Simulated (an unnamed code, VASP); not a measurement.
## One calculation of Sn, two programs

The input INCAR:

```
SYSTEM = Sn
ALGO = Normal
EDIFF = 1E-6
ENCUT = 520
ISIF = 2
ISMEAR = -1
LASPH = .TRUE.
LCHARG = .TRUE.
LELF = .TRUE.
LREAL = .FALSE.
LVHAR = .TRUE.
LWAVE = .FALSE.
NBANDS = 21
NELM = 60
PREC = Accurate
SIGMA = 0.1
```

KPOINTS

```
k-points
0
G
  11 11 8
  0 0 0
```

The input POSCAR:

```
Sn
1.0
   -2.8994216605      2.9008009606      1.5581694818
    2.9008009606     -2.8994216605      1.5581694818
    2.8985835788      2.8985835788     -1.5556411493
Sn
2
Direct
    0.0000164062      0.9999835938      0.0000000000
    0.7499835938      0.2500164062      0.5000000000
```

Input for the unnamed code:

```yaml
crystal:
  lattice:
    - [-2.8994216605, 2.9008009606, 1.5581694818]
    - [2.9008009606, -2.8994216605, 1.5581694818]
    - [2.8985835788, 2.8985835788, -1.5556411493]
  atoms:
    - { symbol: Sn, position: [1.64062e-05, 0.9999835938, 0.0] }
    - { symbol: Sn, position: [0.7499835938, 0.2500164062, 0.5] }
hamiltonian:
  xc: lda
  pseudopotentials:
    kind: paw
    paw:
      Sn: "pseudopotentials/Sn.paw"
basis:
  ecutwfc: 420
  fft_grid_basis: typed
kpoints:
  mp_grid: { grid: [11, 11, 8], shift: [0, 0, 0] }
magnetization:
  spin_polarized: false
scf:
  occupations: { method: fermi_dirac, width: 0.1 }
  lower_state_search: "off"
output:
  stress: true
```

Alike in both runs: task single point; functional LDA; k mesh 11 × 11 × 8; occupations fermi-dirac, width 0.1 eV; no spin polarisation.

```csv
,VASP,unnamed code
version,VASP 6.6.1,unnamed code
potentials or method,"VASP PAW LDA potentials, release 64 (Sn_d), cutoff 520 eV","plane waves (420 eV) with PAW, scalar-relativistic"
valence electrons in the cell,28,28
```

```csv
,VASP,unnamed code,unnamed code less VASP
pressure (GPa),0.0,0.0,-0.03
```

LDA's correlation is that of Perdew and Zunger in VASP and of Perdew and Wang (1992) in the unnamed code.

How long it took:

|  | unnamed code | VASP |
| --- | --- | --- |
| wall time | 4.9 s | not given |
| run on | 2 threads | 1 core |
| processor | Intel Xeon 6975P-C (Granite Rapids) | Intel Xeon 6975P-C (Granite Rapids) |
| launch command | `dft run input.yaml --threads 2 --pin off --max-ram 5120MiB --backend cpu --events-out ev --progress --plain --runs-dir out` | `mpirun -np 1 vasp_std > vasp.out` |

Each time is that of a single run on a host shared with other jobs, which can slow it. A run may also have computed things that aren't shown. The unnamed code was a development build.
